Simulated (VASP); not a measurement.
Write the native input for VASP 6.6.1 that does the following.

- Task: single point
- Functional: PBE
- Potentials or basis: VASP PAW PBE potentials, release 64 (Ge_d)
- Cutoff: 500 eV
- k mesh: 12 × 12 × 8
- Occupations: gaussian, width 0.15 eV
- Spin: no spin polarisation
- Dipole correction: no
- Further INCAR settings: ALGO = Normal; EDIFF = 1e-06; NBANDS = 36

The structure of Ge lies in POSCAR:

```
Ge
1.0
    4.0581567077      0.0000000000      0.0000000000
   -2.0290783539      3.5144668014      0.0000000000
    0.0000000000      0.0000000000      6.6925281924
Ge
4
Direct
    0.6666666667      0.3333333333      0.1020140263
    0.3333333333      0.6666666667      0.5235683351
    0.6666666667      0.3333333333      0.4764316649
    0.3333333333      0.6666666667      0.8979859737
```

This cell differs from its parent crystal: atoms displaced along a vibrational mode.

These files were run (other wordings do the same):

INCAR

```
ALGO = Normal
EDIFF = 1E-6
ENCUT = 500
GGA = PE
GGA_COMPAT = F
ISIF = 2
ISMEAR = 0
LASPH = T
LCHARG = F
LREAL = F
LWAVE = F
NBANDS = 36
NELM = 120
PREC = Accurate
SIGMA = 0.15
```

KPOINTS

```
k-points
0
Gamma
  12 12 8
```

Potentials or basis: VASP PAW PBE potentials, release 64 (Ge_d).

The run is started by

```sh
$ cat potpaw_PBE.64/Ge_d/POTCAR > POTCAR
$ mpirun -np 1 vasp_std > vasp.out
```

It gave:

| Item | Value |
| --- | --- |
| Pressure | 1.6 GPa |
| Largest force | 2.435 eV/Å |
| Band gap on the k mesh | zero (bands 28 and 29 overlap by 1.03 eV) |

Caveat: the cell differs from its parent crystal (atoms displaced along a vibrational mode); forces of over 1 eV/Å act on the atoms, so gaps and moduli don't describe the material at rest.

Run time: 2.9 min on 1 thread of Oxide Virtual Turin-like Processor, on a shared host, peak memory 0.38 GiB.
